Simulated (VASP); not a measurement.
Input of a VASP 6.6.1 run:

File INCAR:

```
SYSTEM = Ta5AlB2
PREC = Accurate
ENCUT = 500
EDIFF = 1E-6
ISMEAR = 0
SIGMA = 0.2
LREAL = .False.
LASPH = .True.
NELM = 120
ALGO = Normal
ISIF = 2
LWAVE = .False.
LCHARG = .True.
GGA = PE
LELF = .True.
LVHAR = .True.
NBANDS = 42
GGA_COMPAT = .False.
```

The input KPOINTS:

```
Automatic mesh
0
Gamma
  4 4 3
  0 0 0
```

File POSCAR:

```
Ta5AlB2
1.0
    4.6251312081      0.0000000000      0.0000000000
    0.0000000000      4.6251312081      0.0000000000
    0.0000000000      0.0000000000      5.6314565021
Ta Al B
5 1 2
Direct
    0.5000000000      0.0000000000      0.2595518817
    0.0000000000      0.5000000000      0.2595518817
    0.5000000000      0.0000000000      0.7404481183
    0.0000000000      0.5000000000      0.7404481183
    0.0000000000      0.0000000000      0.0000000000
    0.5000000000      0.5000000000      0.5000000000
    0.5000000000      0.5000000000      0.0000000000
    0.0000000000      0.0000000000      0.5000000000
```

Potentials or basis: VASP PAW PBE potentials, release 64 (Ta_pv, Al, B).

The run is started by

```bash
$ cat potpaw_PBE.64/Ta_pv/POTCAR potpaw_PBE.64/Al/POTCAR potpaw_PBE.64/B/POTCAR > POTCAR
$ mpirun -np 1 vasp_std > vasp.out
```

Q: Predict the pressure.

A: 0.5 GPa.

Q: Estimate the band gap on the k mesh.

A: Zero (bands 32 and 33 overlap by 0.40 eV).

Q: Predict the largest force.

A: 0.027 eV/Å.

Stress tensor (GPa, compression positive):
```
0.54 0.00 0.00
0.00 0.54 0.00
0.00 0.00 0.27
```

Caveat: the k points lie up to 0.37 Å⁻¹ apart; spin-orbit coupling is left out, which moves the levels of the heavy elements.

Timing: the PBE single point behind this (8 atoms in its input) took 59 s of wall time on one MPI rank of Intel Xeon (Emerald Rapids). The host was shared with other jobs.
